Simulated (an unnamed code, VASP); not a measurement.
# One calculation of SnO2, two programs

```
Sn O
1.0
    -2.15394    2.15394    4.39684
     2.15394   -2.15394    4.39684
     2.15394    2.15394   -4.39684
Sn O
2 4
Direct
  0.75000 0.25000 0.50000
  0.00000 0.00000 0.00000
  0.79637 0.79637 0.00000
  0.95363 0.45363 0.50000
  0.20363 0.20363 0.00000
  0.54637 0.04637 0.50000
```

Alike in both runs: task single point; functional r2SCAN; k mesh 10 × 10 × 10; occupations gaussian, width 0.05 eV; no spin polarisation.

|  | VASP | unnamed code |
| --- | --- | --- |
| version | VASP 6.6.1 | unnamed code |
| potentials or method | VASP PAW PBE potentials, release 64 (Sn_d, O) | scalar-relativistic, plane waves, PAW |
| plane-wave cutoff (eV) | 520 | 500 |
| valence electrons in the cell | 52 | 52 |

VASP gave:

* gap on the k mesh at the Fermi level (eV): 3.53
* least direct gap on the mesh (eV): 4.19
* pressure (GPa): 25.3
* traceless stress, the component that is largest in VASP (GPa): 57.61
* rms of the force components (eV/Å): 2.649

Problem. Estimate the unnamed code's values.

Solution. gap on the k mesh at the Fermi level (eV): 3.54; least direct gap on the mesh (eV): 4.20; pressure (GPa): 24.4; traceless stress, the component that is largest in VASP (GPa): 56.43; rms of the force components (eV/Å): 2.587.

VASP's potentials were made for PBE, not for r2SCAN. Atom by atom the forces differ by 0.063 eV/Å (rms over components).

Time and hardware:

- unnamed code: 32 s of wall time on 1 thread of an Intel Xeon at 2.7 GHz, started by `dft run input.yaml --threads 1 --pin off --max-ram 2560MiB --backend cpu --events-out ev --progress --plain --runs-dir out`.

Each time is that of a single run on a host shared with other jobs, which can slow it. A time includes anything else that the run computed. The unnamed code was a development build. These times show the scale of the cost.
